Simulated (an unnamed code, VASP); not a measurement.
Two plane-wave programs on FeMo3

```
Fe Mo
1.0
     3.89821    0.00000    0.00000
     0.00000    3.89821    0.00000
     0.00000    0.00000    3.89821
Fe Mo
1 3
Direct
  0.00000 0.00000 0.00000
  0.00000 0.50000 0.50000
  0.50000 0.00000 0.50000
  0.50000 0.50000 0.00000
```

Alike in both runs: functional r2SCAN; k mesh 4 × 4 × 4; occupations gaussian, width 0.1 eV; collinear spin.

The unnamed code relaxed the structure, and its values are those at the end. VASP's run is a single point on that final structure, the one shown.

```csv
,VASP,unnamed code
version,VASP 6.6.1,unnamed code
potentials or method,"VASP PAW PBE potentials, release 64 (Fe, Mo_sv)","scalar-relativistic, plane waves, PAW"
plane-wave cutoff (eV),520,500
valence electrons in the cell,50,58
```

The unnamed code gave:

| Quantity | Value |
| --- | --- |
| gap on the k mesh at the Fermi level (eV) | none |
| pressure (GPa) | 0.1 |
| net moment per atom (μB) | 0.59 |
| size of the moment on the site where the two differ most (μB) | 2.65 |

Problem. Estimate VASP's values.

Solution. gap on the k mesh at the Fermi level (eV): none; pressure (GPa): 0.8; net moment per atom (μB): 0.58; size of the moment on the site where the two differ most (μB): 2.61.

VASP's potentials were made for PBE, not for r2SCAN. Site moments also hang on the region over which each program counts them. A gap of «none» marks a metal or a gap that the smearing closes. VASP's potentials hold 50 valence electrons a cell and the unnamed code's 58, so a difference there can come from the potentials and not from the codes.

The k mesh is coarse, so the values compare programs but aren't converged.

Time and hardware:

- unnamed code: 45 s of wall time on 1 thread of an Intel Xeon Platinum 8375C (Ice Lake), started by `dft run input.yaml --threads 1 --pin off --max-ram 2560MiB --backend cpu --events-out ev --progress --plain --runs-dir out`.

Each run was timed once on a shared host, so it is rough. The unnamed code's time covers its whole relaxation, of 5 steps. The unnamed code was a development build.
